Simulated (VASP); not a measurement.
## AlCo (rocksalt type): single point with PBE

The system is AlCo (rocksalt type).

```xyz
2
Lattice="0.0000 2.3944 2.3944 2.3944 0.0000 2.3944 2.3944 2.3944 0.0000" Properties=species:S:1:pos:R:3 pbc="T T T"
Co    0.0000    0.0000    0.0000
Al    2.3944    2.3944    2.3944
```

| Item | Value |
| --- | --- |
| Program | VASP 6.6.1 |
| Task | single point |
| Functional | PBE |
| Potentials or basis | VASP PAW PBE potentials, release 64 (Co, Al) |
| Cutoff | 520 eV |
| k mesh | 15 × 15 × 15 |
| Occupations | fermi-dirac, width 0.05 eV |
| Spin | no spin polarisation |

The pressure is -0.1 GPa. The band gap on the k mesh is zero (bands 6 and 7 overlap by 0.10 eV).

Levels at points of the mesh, in eV from the Fermi level:
| k point | band 4 | band 5 | band 6 | band 7 | band 8 | band 9 |
| --- | --- | --- | --- | --- | --- | --- |
| (0.00, 0.00, 0.00) | -1.40 | -1.26 | -1.26 | 7.28 | 7.28 | 7.28 |

Wall time 78 s on 1 thread of Intel Xeon 8259CL, on a shared host, peak memory 0.19 GiB.

Caveat: the run has no spin polarisation. Spin polarisation is off, so any magnetic state and its effect on volume and gap are missing.
